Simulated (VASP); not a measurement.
# CoO in VASP: further runs

Runs on CoO. Level: LDA. Tasks: electric field gradients.

Program: VASP 6.6.1. These are calculated values, not measurements. Logs are shortened: lines on timing, memory, paths and dates and some standing lists are left out, and cuts for length are marked.

## (1) The cell of the first run

The typed cell holds 2 atoms: a = 3.013 Å, b = 3.013 Å, c = 3.025 Å, α = 120.07°, β = 120.07°, γ = 91.25°.

## (2) Electric field gradients, LDA, collinear spin, ferromagnetic start (equal xy, yz and zx shear strains of -2 %)

INCAR

```
SYSTEM = CoO
  PREC = Accurate
  ENCUT = 520
  EDIFF = 1E-8
  ISMEAR = -1
  SIGMA = 0.03
  LREAL = .False.
  LASPH = .True.
  NELM = 200
  ALGO = Normal
  ISIF = 2
  LWAVE = .False.
  LCHARG = .False.
  ISPIN = 2
  MAGMOM = 2 0
  LORBIT = 11
  LMAXMIX = 4
  GGA = CA
  LEFG = .True.
  NBANDS = 22
  GGA_COMPAT = .False.
```

KPOINTS

```
Automatic mesh
0
Gamma
  13 13 15
  0 0 0
```

POSCAR

```
CoO
1.0
   -1.5441526540      1.5020076549      2.1072499549
    1.5020076549     -1.5441526540      2.1072499549
    1.5139926509      1.5139926509     -2.1374099580
Co O
1 1
Direct
    0.0000000000      0.0000000000      0.0000000000
    0.5000000000      0.5000000000      0.0000000000
```

Potentials or basis: VASP PAW LDA potentials, release 64 (Co_sv, O).

Command:

```sh
cat potpaw_LDA.64/Co_sv/POTCAR potpaw_LDA.64/O/POTCAR > POTCAR
mpirun -np 1 vasp_std > vasp.out
```

OUTCAR:

```text
SYSTEM = CoO
   PREC = Accurate
   ENCUT = 520
   EDIFF = 1E-8
   ISMEAR = -1
   LREAL = .False.
   LASPH = .True.
   NELM = 200
   ISIF = 2
   ISPIN = 2
   LORBIT = 11
   GGA = CA

 ion  position               nearest neighbor table
   1  0.000  0.000  0.000-   2 2.11   2 2.11   2 2.11   2 2.11   2 2.15   2 2.15
   2  0.500  0.500  0.000-   1 2.11   1 2.11   1 2.11   1 2.11   1 2.15   1 2.15

  Warning from LATTYP: Got some problem with cell dimensions!
  Tried to take original basis but could not verify dimensions!
  LATTYP: Found a base centered monoclinic cell.
 ALAT       =     4.2149213387
 B/A-ratio  =     1.0220644410
 C/A-ratio  =     0.6976580259
 COS(beta)  =    -0.6962751057

  Lattice vectors:

 A1 = (   1.5441526540,  -1.5020076549,  -2.1072499549)
 A2 = (  -1.5020076549,   1.5441526540,  -2.1072499549)
 A3 = (   1.4718476518,   1.4718476518,   2.0770899518)

Analysis of symmetry for initial positions (statically):
=====================================================================
 Subroutine PRICEL returns:
 Original cell was already a primitive cell.

 Routine SETGRP: Setting up the symmetry group for a
 base centered monoclinic supercell.

 Subroutine GETGRP returns: Found  4 space group operations
 (whereof  4 operations were pure point group operations)
 out of a pool of  4 trial point group operations.

The static configuration has the point symmetry C_2h.

Analysis of symmetry for dynamics (positions and initial velocities):
=====================================================================
 Subroutine PRICEL returns:
 Original cell was already a primitive cell.

 Routine SETGRP: Setting up the symmetry group for a
 base centered monoclinic supercell.

 Subroutine GETGRP returns: Found  4 space group operations
 (whereof  4 operations were pure point group operations)
 out of a pool of  4 trial point group operations.

The dynamic configuration has the point symmetry C_2h.

Analysis of structural, dynamic, and magnetic symmetry:
=====================================================================
 Subroutine PRICEL returns:
 Original cell was already a primitive cell.

 Routine SETGRP: Setting up the symmetry group for a
 base centered monoclinic supercell.

 Subroutine GETGRP returns: Found  4 space group operations
 (whereof  4 operations were pure point group operations)
 out of a pool of  4 trial point group operations.

The overall configuration has the point symmetry C_2h.

 Subroutine INISYM returns: Found  4 space group operations
 (whereof  4 operations are pure point group operations),
 and found     1 'primitive' translations

----------------------------------------------------------------------------------------

                                     Primitive cell

  volume of cell :      19.1623

  direct lattice vectors                    reciprocal lattice vectors
    -1.544152654  1.502007655  2.107249955     0.005747030  0.334029162  0.240673838
     1.502007655 -1.544152654  2.107249955     0.334029162  0.005747030  0.240673838
     1.513992651  1.513992651 -2.137409958     0.334981767  0.334981767  0.006699635

  length of vectors
     3.013459272  3.013459272  3.025370857     0.411743130  0.411743130  0.473783129

  position of ions in fractional coordinates (direct lattice)
     0.000000000  0.000000000  0.000000000
     0.500000000  0.500000000  1.000000000

  ion indices of the primitive-cell ions
   primitive index   ion index
                 1           1
                 2           2

----------------------------------------------------------------------------------------

 KPOINTS: Automatic mesh

Automatic generation of k-mesh.
 Grid dimensions read from file:
 generate k-points for:   13   13   15

 Generating k-lattice:

[... 62 lines left out ...]
   LREAL  =      F    real-space projection
   EDIFFG = 0.1E-06   stopping-criterion for IOM
   NSW    =      0    number of steps for IOM
   IBRION =     -1    ionic relax: 0-MD 1-quasi-New 2-CG
   NFREE  =      0    steps in history (QN), initial steepest desc. (CG)
   ISIF   =      2    stress and relaxation
   ISYM   =      2    0-nonsym 1-usesym 2-fastsym
   POTIM  = 0.5000    time-step for ionic-motion
   TEBEG  =    0.0;   TEEND  =   0.0 temperature during run
   PSTRESS=    0.0 pullay stress
   NELECT =      23.0000    total number of electrons
   NUPDOWN=      -1.0000    fix difference up-down
   EMIN   =  10.00;   EMAX   =-10.00  energy-range for DOS
   EFERMI =   0.00;   METHOD = LEGACY
   ISMEAR =    -1;   SIGMA  =   0.03  broadening in eV -4-tet -1-fermi 0-gaus
   EFERMI_NEDOS =   21; number of points for ismear=-14 and -15
   IALGO  =     38    algorithm
   IMIX   =      4    mixing-type and parameters
     AMIX     =   0.40;   BMIX     =  1.00
     AMIX_MAG =   1.60;   BMIX_MAG =  1.00
  volume/ion in A,a.u.               =       9.58        64.66
  Fermi-wavevector in a.u.,A,eV,Ry     =   1.739809  3.287762 41.183954  3.026935
  Thomas-Fermi vector in A             =   2.812579
   LORBIT       =     11    0 simple, 1 ext, 2 COOP (PROOUT), +10 PAW based schemes
   GGA     = CA    functional components
   LHFCALC =     F    Hartree Fock is set to
   AEXX    =    0.0000 exact exchange contribution
   IVDW    =     0    specifies the selected vdW correction
   LEPSILON=     F    determine dielectric tensor
   LRPA    =     F    only Hartree local field effects (RPA)
 spin polarized calculation
  energy-cutoff  :      520.00
  volume of cell :       19.16
 maximum number of plane-waves:       534
   NGX = 11   NGY = 11   NGZ = 11

 number of electron      22.9999986 magnetization       2.7185960

 Free energy of the ion-electron system (eV)
  ---------------------------------------------------
  ext. energy  EPLUGINS =         0.00000000
  ---------------------------------------------------
  free energy    TOTEN  =       -14.70499915 eV

  energy without entropy =      -14.69276235  energy(sigma->0) =      -14.69888075

 E-fermi :   8.7115     XC(G=0): -13.2642

 val. band max:        8.7114532392   @ k =   0.2308  -0.0000   0.1333
 cond. band min:       8.7115766849   @ k =  -0.2308   0.3077   0.0667
 fundamental gap:      0.0001234457
 Fermi energy:         8.7114719330

 spin component 1

 k-point     1 :       0.0000    0.0000    0.0000
  band No.  band energies     occupation
      1     -86.8864      1.00000
      2     -50.7187      1.00000
      3     -50.6944      1.00000
      4     -50.6484      1.00000
      5     -11.4929      1.00000
      6       5.2079      1.00000
[... 589 lines left out ...]
     21      35.1843      0.00000
     22      36.6933      0.00000

 [... further k-points ...]

 spin component 2

 k-point     1 :       0.0000    0.0000    0.0000
  band No.  band energies     occupation
      1     -84.2634      1.00000
      2     -48.1672      1.00000
      3     -48.1605      1.00000
      4     -48.1101      1.00000
      5     -11.0231      1.00000
      6       5.7160      1.00000
[... 589 lines left out ...]
     21      35.5267      0.00000
     22      37.2001      0.00000

 [... further k-points ...]

------------------------ aborting loop because EDIFF is reached ----------------------------------------

  FORCE on cell =-STRESS in cart. coord.  units (eV):
  Direction    XX          YY          ZZ          XY          YZ          ZX
  --------------------------------------------------------------------------------------
  -------------------------------------------------------------------------------------
  Total       -2.5329221     -2.5329221     -2.5890702     -0.0699583     -0.0265156     -0.0265170
  in kB     -211.7799178   -211.7799178   -216.4745083     -5.8492802     -2.2169960     -2.2171066
  external PRESSURE =    -213.3447813 kB  Pullay stress =       0.0000000 kB

 VOLUME and BASIS-vectors are now :
 -----------------------------------------------------------------------------
  energy-cutoff  :      520.00
  volume of cell :       19.16
      direct lattice vectors                 reciprocal lattice vectors
    -1.544152654  1.502007655  2.107249955     0.005747030  0.334029162  0.240673838
     1.502007655 -1.544152654  2.107249955     0.334029162  0.005747030  0.240673838
     1.513992651  1.513992651 -2.137409958     0.334981767  0.334981767  0.006699635

 POSITION                                       TOTAL-FORCE (eV/Angst)
 -----------------------------------------------------------------------------------
      0.00000      0.00000      0.00000        -0.000000      0.000000      0.000000
     -0.02107     -0.02107      2.10725         0.000000      0.000000      0.000000
 -----------------------------------------------------------------------------------
    total drift:                               -0.000000      0.000000     -0.000000

  FREE ENERGIE OF THE ION-ELECTRON SYSTEM (eV)
  ---------------------------------------------------
  free  energy   TOTEN  =       -14.7049991547 eV

  energy  without entropy=      -14.6927623538  energy(sigma->0) =      -14.69888075

 Electric field gradients (V/A^2)
---------------------------------------------------------------------
 ion       V_xx      V_yy      V_zz      V_xy      V_xz      V_yz
---------------------------------------------------------------------
   1      -0.429    -0.429     0.858     1.636    -0.725    -0.725
   2      -0.791    -0.791     1.581     2.679    -3.100    -3.100
---------------------------------------------------------------------

 Electric field gradients after diagonalization (V/A^2)
 (convention: |V_zz| > |V_xx| > |V_yy|)
----------------------------------------------------------------------
 ion       V_xx      V_yy      V_zz     asymmetry (V_yy - V_xx)/ V_zz
----------------------------------------------------------------------
   1      -2.065    -0.008     2.073       0.992
   2      -3.470    -2.652     6.122       0.134
----------------------------------------------------------------------

           NMR quadrupolar parameters

 Cq : quadrupolar parameter    Cq=e*Q*V_zz/h
 eta: asymmetry parameters     (V_yy - V_xx)/ V_zz
 Q  : nuclear electric quadrupole moment in mb (millibarn)
----------------------------------------------------------------------
 ion       Cq(MHz)       eta       Q (mb)
----------------------------------------------------------------------
   1       0.005       0.992       1.000
   2       0.015       0.134       1.000
----------------------------------------------------------------------

 total charge

# of ion       s       p       d       tot
------------------------------------------
    1        2.144   6.058   6.690  14.892
    2        1.546   3.385   0.000   4.930
--------------------------------------------------
tot          3.689   9.443   6.690  19.822

 magnetization (x)

# of ion       s       p       d       tot
------------------------------------------
    1        0.012   0.009   2.304   2.326
    2        0.028   0.253   0.000   0.281
--------------------------------------------------
tot          0.041   0.261   2.304   2.607
```

Run time: 4.4 min. Hardware: 1 thread of Intel Xeon 6975P-C (Granite Rapids), shared host; peak memory 0.49 GiB.

Results:

```yaml
Free_energy: -14.7050 eV
Pressure: -21.3 GPa
Net_moment: 2.72 μB per cell
Site_moments: Co +2.33; O +0.28 μB
Largest_electric_field_gradient_by_atom: Co +2.1; O +6.1 V/Å²
Valence_electrons_inside_the_program's_atomic_spheres: Co 14.89; O 4.93
```

Levels at points of the mesh, in eV from the Fermi level:
Spin up:
```
           k point  band 11  band 12  band 13  band 14  band 15  band 16
(0.00, 0.00, 0.00)    -2.95    -2.95    -2.87     0.94    16.55    17.55
```
Spin down:
```tsv
k point	band 7	band 8	band 9	band 10	band 11	band 12	band 13	band 14
(0.00, 0.00, 0.00)	-2.80	-2.79	-1.22	-1.15	-1.02	-0.48	-0.46	1.45
```

Electric field gradients, principal values (V/Å²):
| atom | least | middle | greatest (by size) |
| --- | --- | --- | --- |
| 1 Co | -0.008 | -2.065 | 2.073 |
| 2 O | -2.652 | -3.470 | 6.122 |

Caveat: the cell differs from its parent crystal (equal xy, yz and zx shear strains of -2 %); the cell stands under tension; without QUAD_EFG the Cq values of the log hold for a quadrupole moment of 1 mb, not for the nuclei; a cell with one magnetic atom can't hold antiferromagnetic order, which such compounds often take; semilocal functionals often make such compounds metallic where correlation or magnetic order opens a gap, which also shifts bond lengths.

## (3) Electric field gradients, LDA, collinear spin, ferromagnetic start (zz strain of -2 %)

INCAR

```
SYSTEM = CoO
ALGO = Normal
EDIFF = 1E-8
ENCUT = 520
ISIF = 2
ISMEAR = -1
ISPIN = 2
ISYM = 0
KPAR = 4
LASPH = .True.
LCHARG = .False.
LEFG = .True.
LMAXMIX = 4
LORBIT = 11
LREAL = .False.
LWAVE = .False.
MAGMOM = 2 0
NBANDS = 18
NELM = 150
PREC = Accurate
SIGMA = 0.03
```

KPOINTS

```
k-points
0
Gamma
  13 13 15
  0 0 0
```

POSCAR

```
CoO
1.0
   -1.5080001529      1.5080001529      2.0651049558
    1.5080001529     -1.5080001529      2.0651049558
    1.5080001529      1.5080001529     -2.0651049558
Co O
1 1
Direct
    0.0000000000      0.0000000000      0.0000000000
    0.5000000000      0.5000000000      0.0000000000
```

Potentials or basis: VASP PAW LDA potentials, release 64 (Co, O).

Command:

```sh
cat potpaw_LDA.64/Co/POTCAR potpaw_LDA.64/O/POTCAR > POTCAR
mpirun -np 4 vasp_std > vasp.out
```

OUTCAR:

```text
SYSTEM = CoO
   EDIFF = 1E-8
   ENCUT = 520
   ISIF = 2
   ISMEAR = -1
   ISPIN = 2
   ISYM = 0
   LASPH = .True.
   LORBIT = 11
   LREAL = .False.
   NELM = 150
   PREC = Accurate

 ion  position               nearest neighbor table
   1  0.000  0.000  0.000-   2 2.07   2 2.07   2 2.13   2 2.13   2 2.13   2 2.13
   2  0.500  0.500  0.000-   1 2.07   1 2.07   1 2.13   1 2.13   1 2.13   1 2.13

IMPORTANT INFORMATION: All symmetrisations will be switched off!
NOSYMM: (Re-)initialisation of all symmetry stuff for point group C_1.

----------------------------------------------------------------------------------------

                                     Primitive cell

  volume of cell :      18.7847

  direct lattice vectors                    reciprocal lattice vectors
    -1.508000153  1.508000153  2.065104956     0.000000000  0.331564953  0.242118445
     1.508000153 -1.508000153  2.065104956     0.331564953  0.000000000  0.242118445
     1.508000153  1.508000153 -2.065104956     0.331564953  0.331564953  0.000000000

  length of vectors
     2.968633928  2.968633928  2.968633928     0.410556524  0.410556524  0.468903654

  position of ions in fractional coordinates (direct lattice)
     0.000000000  0.000000000  0.000000000
     0.500000000  0.500000000  0.000000000

  ion indices of the primitive-cell ions
   primitive index   ion index
                 1           1
                 2           2

----------------------------------------------------------------------------------------

 KPOINTS: k-points

Automatic generation of k-mesh.
[... 1164 lines left out ...]
  -------------------------------------------------------------------------------------
  Total       -2.0531024     -2.0531023     -2.0666798      0.0061841      0.0027453      0.0027452
  in kB     -175.1121600   -175.1121504   -176.2701947      0.5274520      0.2341477      0.2341439
  external PRESSURE =    -175.4981684 kB  Pullay stress =       0.0000000 kB

 VOLUME and BASIS-vectors are now :
 -----------------------------------------------------------------------------
  energy-cutoff  :      520.00
  volume of cell :       18.78
      direct lattice vectors                 reciprocal lattice vectors
    -1.508000153  1.508000153  2.065104956     0.000000000  0.331564953  0.242118445
     1.508000153 -1.508000153  2.065104956     0.331564953  0.000000000  0.242118445
     1.508000153  1.508000153 -2.065104956     0.331564953  0.331564953  0.000000000

 POSITION                                       TOTAL-FORCE (eV/Angst)
 -----------------------------------------------------------------------------------
      0.00000      0.00000      0.00000         0.000013     -0.000000     -0.000000
      0.00000      0.00000      2.06510        -0.000013      0.000000      0.000000
 -----------------------------------------------------------------------------------
    total drift:                                0.000000     -0.000000     -0.000000

  FREE ENERGIE OF THE ION-ELECTRON SYSTEM (eV)
  ---------------------------------------------------
  free  energy   TOTEN  =       -14.7158526840 eV

  energy  without entropy=      -14.7040615956  energy(sigma->0) =      -14.70995714

 Electric field gradients (V/A^2)
---------------------------------------------------------------------
 ion       V_xx      V_yy      V_zz      V_xy      V_xz      V_yz
---------------------------------------------------------------------
   1      -1.045    -1.045     2.091    -0.011     0.037     0.037
   2      -1.541    -1.541     3.082    -0.156     0.187     0.187
---------------------------------------------------------------------

 Electric field gradients after diagonalization (V/A^2)
 (convention: |V_zz| > |V_xx| > |V_yy|)
----------------------------------------------------------------------
 ion       V_xx      V_yy      V_zz     asymmetry (V_yy - V_xx)/ V_zz
----------------------------------------------------------------------
   1      -1.057    -1.035     2.092       0.011
   2      -1.712    -1.385     3.097       0.106
----------------------------------------------------------------------

           NMR quadrupolar parameters

 Cq : quadrupolar parameter    Cq=e*Q*V_zz/h
 eta: asymmetry parameters     (V_yy - V_xx)/ V_zz
 Q  : nuclear electric quadrupole moment in mb (millibarn)
----------------------------------------------------------------------
 ion       Cq(MHz)       eta       Q (mb)
----------------------------------------------------------------------
   1       0.005       0.011       1.000
   2       0.007       0.106       1.000
----------------------------------------------------------------------

 total charge

# of ion       s       p       d       tot
------------------------------------------
    1        0.304   0.377   7.222   7.902
    2        1.547   3.387   0.000   4.934
--------------------------------------------------
tot          1.851   3.764   7.222  12.836

 magnetization (x)

# of ion       s       p       d       tot
------------------------------------------
    1        0.019   0.017   2.227   2.264
    2        0.028   0.226   0.000   0.255
--------------------------------------------------
tot          0.048   0.244   2.227   2.518
```

stdout:

```text
POSCAR found type information on POSCAR CoO
 POSCAR found :  2 types and       2 ions
 scaLAPACK will be used
 LDA part: xc-table for (Slater(with rela. corr.)+CA(PZ))
 , standard interpolation
 -----------------------------------------------------------------------------
[... 37 lines left out ...]
     0.0000403     0.0501670    -0.0582491    -0.4049575    -0.0582492    -0.0000011
     0.0000555     0.0501670    -0.0582491    -0.4049575    -0.0582492    -0.0000011
     0.0000765     0.0501670    -0.0582491    -0.4049575    -0.0582492    -0.0000011

     0.0000293     0.1477664    -0.1716114    -2.0683019    -0.1716118    -0.0000035
     0.0000403     0.1477664    -0.1716114    -2.0683014    -0.1716118    -0.0000035
     0.0000555     0.1477663    -0.1716114    -2.0683007    -0.1716118    -0.0000035
     0.0000765     0.1477663    -0.1716113    -2.0682995    -0.1716117    -0.0000035
```

It took 12 min on 4 MPI ranks of Oxide Virtual Turin-like, shared host; peak memory 0.67 GiB.

What came out:

```
Free energy                                           : -14.7159 eV
Pressure                                              : -17.5 GPa
Net moment                                            : 2.57 μB per cell
Site moments                                          : Co +2.26; O +0.26 μB
Largest electric field gradient by atom               : Co +2.1; O +3.1 V/Å²
Valence electrons inside the program's atomic spheres : Co 7.90; O 4.93
```

Electric field gradients, principal values (V/Å²):
```
atom   least  middle  greatest (by size)
1 Co  -1.035  -1.057               2.092
 2 O  -1.385  -1.712               3.097
```

Caveat: the cell differs from its parent crystal (zz strain of -2 %); the cell stands under tension; without QUAD_EFG the Cq values of the log hold for a quadrupole moment of 1 mb, not for the nuclei; a cell with one magnetic atom can't hold antiferromagnetic order, which such compounds often take; semilocal functionals often make such compounds metallic where correlation or magnetic order opens a gap, which also shifts bond lengths.
